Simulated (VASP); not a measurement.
ZnCl3:

```
CELL_PARAMETERS angstrom
4.78418 0.00000 0.00000
-2.39209 4.14322 0.00000
0.00000 0.00000 8.48189
ATOMIC_POSITIONS crystal
Zn 0.33333 0.66667 0.25000
Zn 0.66667 0.33333 0.75000
Cl 0.00000 0.00000 0.25000
Cl 0.00000 0.00000 0.75000
Cl 0.33333 0.66667 0.57000
Cl 0.66667 0.33333 0.07000
Cl 0.33333 0.66667 0.93000
Cl 0.66667 0.33333 0.43000
```

The cell was generated, and may not be a known phase.

```yaml
Program: VASP 6.6.1
Task: relaxation of cell and atoms
Functional: PBE
Potentials_or_basis: VASP PAW PBE potentials, release 64 (Zn, Cl)
Cutoff: 600 eV
k_mesh: 6 × 6 × 2
Occupations: gaussian, width 0.1 eV
Spin: no spin polarisation
```

At the start: pressure -1.5 GPa; volume 21.02 Å³/atom.

Question: How do energy, volume and symmetry change on relaxing?

Answer: Over 31 steps the energy falls by 229.4 meV/atom and the volume is 26.97 Å³/atom (+28.3 %); space group P6_3/mmc (No. 194, to 0.1 Å) before and after.

The path:
| step | energy change (eV) | largest force (eV/Å) | pressure (GPa) | volume (Å³) |
| --- | --- | --- | --- | --- |
| 1 | 0.0000 | 0.9837 | -1.55 | 168.13 |
| 2 | -0.3258 | 1.0739 | -0.25 | 163.19 |
| 3 | -0.7952 | 0.2979 | 8.06 | 148.43 |
| 4 | -0.8122 | 0.8213 | 4.35 | 153.12 |
| 5 | -0.8370 | 0.6416 | 5.78 | 151.10 |
| 6 | -0.9838 | 0.4114 | 6.08 | 152.59 |
| 7 | -1.0554 | 0.8048 | 8.55 | 156.81 |
| 8 | -1.1057 | 0.1706 | 7.15 | 155.04 |
| 9 | -1.3605 | 0.0251 | 4.68 | 162.31 |
| 10 | -1.6618 | 0.3379 | 0.52 | 180.83 |
| 11 | -1.6867 | 0.4572 | -0.43 | 187.19 |
| 12 | -1.6886 | 0.4963 | -0.70 | 189.30 |
| 13 | -1.7422 | 0.3243 | -0.30 | 192.13 |
| 14 | -1.7882 | 0.1400 | 0.75 | 197.79 |
| 15 | -1.7883 | 0.1117 | 0.69 | 197.50 |
| 16 | -1.7987 | 0.0901 | 0.44 | 201.48 |
| 17 | -1.8068 | 0.0457 | -0.06 | 211.42 |
| 18 | -1.8070 | 0.0503 | -0.01 | 210.25 |
| 19 | -1.8080 | 0.0532 | -0.01 | 210.39 |
| 20 | -1.8112 | 0.0614 | 0.01 | 210.78 |
| 21 | -1.8177 | 0.0783 | 0.05 | 211.54 |
| 22 | -1.8286 | 0.1111 | 0.16 | 212.97 |
| 23 | -1.8234 | 0.1579 | 0.59 | 215.45 |
| 24 | -1.8318 | 0.1484 | 0.32 | 213.93 |
| 25 | -1.8319 | 0.1545 | 0.37 | 214.29 |
| 26 | -1.8324 | 0.1433 | 0.35 | 214.43 |
| 27 | -1.8336 | 0.1097 | 0.28 | 214.84 |
| 28 | -1.8346 | 0.0422 | 0.15 | 215.66 |
| 29 | -1.8346 | 0.0332 | 0.14 | 215.77 |
| 30 | -1.8348 | 0.0299 | 0.12 | 215.76 |
| 31 | -1.8352 | 0.0200 | 0.07 | 215.73 |

Final structure:
```
CELL_PARAMETERS angstrom
5.79386 0.00000 0.00000
-2.89693 5.01763 0.00000
0.00000 0.00000 7.42057
ATOMIC_POSITIONS crystal
Zn 0.33333 0.66667 0.25000
Zn 0.66667 0.33333 0.75000
Cl 0.00000 0.00000 0.25000
Cl 0.00000 0.00000 0.75000
Cl 0.33333 0.66667 0.53386
Cl 0.66667 0.33333 0.03386
Cl 0.33333 0.66667 0.96614
Cl 0.66667 0.33333 0.46614
```

Caveat: the k points lie up to 0.42 Å⁻¹ apart in the final cell; the volume moved by over 15 % at a fixed basis, so the end points are rough.

The PBE cell relaxation behind this (8 atoms in its input) took 89 min on one MPI rank of Intel Xeon 8259CL. Command: `mpirun -np 1 vasp_std > vasp.out`. The host was shared with other jobs, which can slow a run.
